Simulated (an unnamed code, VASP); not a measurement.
# Sb: VASP beside the unnamed code

Contents of INCAR:

```
SYSTEM = Sb
ALGO = Normal ; EDIFF = 1E-6
ENCUT = 520 ; GGA = PS
ISIF = 2 ; ISMEAR = -1
LASPH = .TRUE. ; LCHARG = .TRUE.
LELF = .TRUE. ; LREAL = .FALSE.
LVHAR = .TRUE. ; LWAVE = .FALSE.
NBANDS = 18 ; NELM = 60
PREC = Accurate ; SIGMA = 0.03
```

The input KPOINTS:

```
k-points
0
G
  4 4 2
  0 0 0
```

Contents of POSCAR:

```
Sb
1.0
    4.5277000000      0.0000000000      0.0000000000
    0.0000000000      4.4211000000      0.0000000000
   -1.3205190000      0.0000000000      6.3643480000
Sb
4
Direct
    0.3399300000      0.2500000000      0.6836700000
    0.9366380000      0.7500000000      0.7627580000
    0.0633620000      0.2500000000      0.2372420000
    0.6600700000      0.7500000000      0.3163300000
```

input.yaml

```yaml
crystal:
  lattice:
    - [4.5277, 0.0, 0.0]
    - [0.0, 4.4211, 0.0]
    - [-1.320519, 0.0, 6.364348]
  atoms:
    - { symbol: Sb, position: [0.33993, 0.25, 0.68367] }
    - { symbol: Sb, position: [0.936638, 0.75, 0.762758] }
    - { symbol: Sb, position: [0.063362, 0.25, 0.237242] }
    - { symbol: Sb, position: [0.66007, 0.75, 0.31633] }
kpoints:
  mp_grid: { grid: [4, 4, 2] }
scf:
  occupations: { method: fermi_dirac, width: 0.03 }
hamiltonian:
  xc: pbesol
  pseudopotentials: { kind: all_electron, lapw: { basis_error: 0.002 } }
output:
  forces: true
  stress: true
  eigenvalues: true
```

Alike in both runs: task single point; functional PBEsol; k mesh 4 × 4 × 2; occupations fermi-dirac, width 0.03 eV; no spin polarisation.

|  | VASP | unnamed code |
| --- | --- | --- |
| version | VASP 6.6.1 | unnamed code |
| potentials or method | VASP PAW PBE potentials, release 64 (Sb), cutoff 520 eV | all-electron LAPW, scalar-relativistic |

|  | VASP | unnamed code | unnamed code less VASP |
| --- | --- | --- | --- |
| gap on the k mesh at the Fermi level (eV) | none | none | - |
| pressure (GPa) | -2.5 | -2.6 | -0.11 |
| traceless stress, the component that is largest in VASP (GPa) | 1.46 | 1.40 | -0.056 |
| rms of the force components (eV/Å) | 0.120 | 0.135 | +0.0149 |

VASP's potentials were made for PBE, not for PBEsol. Atom by atom the forces differ by 0.025 eV/Å (rms over components). A gap of «none» marks a metal or a gap that the smearing closes. The unnamed code ran all-electron here, and VASP with PAW potentials.

The k mesh is coarse, so the values compare programs but aren't converged. Neither program's run includes spin-orbit coupling. Noted on the unnamed code's run: the k mesh is thin for a metal, which can move the energy by tens of meV per atom.

Time and hardware:

|  | VASP | unnamed code |
| --- | --- | --- |
| wall time | not given | 9.9 s |
| run on | 1 core | 2 threads |
| processor | Intel Xeon Platinum 8259CL (Skylake/Cascade Lake) | Arm Neoverse V2 |
| launch command | `mpirun -np 1 vasp_std > vasp.out` | `dft run input.yaml --threads 2 --pin off --max-ram 8192MiB --backend cpu --events-out ev --progress --plain --runs-dir out` |

Each time is that of a single run on a shared host, so it is rough. A time includes anything else that the run computed. The unnamed code was a development build.
